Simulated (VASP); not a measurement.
Na: single point with PBE

Na:

```
Na
1.0
     0.00000    3.86415    3.86415
     3.86415    0.00000    3.86415
     3.86415    3.86415    0.00000
Na
2
Direct
  0.00000 0.00000 0.00000
  0.25000 0.25000 0.25000
```

This isn't the form of Na at room conditions, which is bcc.

```yaml
Program: VASP 6.6.1
Task: single point
Functional: PBE
Potentials_or_basis: VASP PAW PBE potentials, release 64 (Na_pv)
Cutoff: 500 eV
k_mesh: 10 × 10 × 10
Occupations: fermi-dirac, width 0.03 eV
Spin: no spin polarisation
```

```
Pressure               : -0.2 GPa
Band gap on the k mesh : zero (bands 7 and 8 overlap by 0.57 eV)
```

Levels at points of the mesh, in eV from the Fermi level:
| k point | band 4 | band 5 | band 6 | band 7 | band 8 | band 9 | band 10 | band 11 |
| --- | --- | --- | --- | --- | --- | --- | --- | --- |
| (0.00, 0.00, 0.00) | -25.38 | -25.38 | -25.38 | -2.44 | 4.42 | 4.42 | 4.42 | 4.76 |
| (0.50, 0.00, 0.00) | -25.38 | -25.38 | -25.38 | -0.80 | -0.25 | 3.70 | 3.70 | 4.51 |
| (0.50, 0.50, 0.00) | -25.40 | -25.38 | -25.38 | 0.04 | 0.04 | 2.33 | 2.33 | 2.95 |

Run time: 54 s on 1 thread of AMD EPYC (Zen 4), on a shared host, peak memory 0.22 GiB.
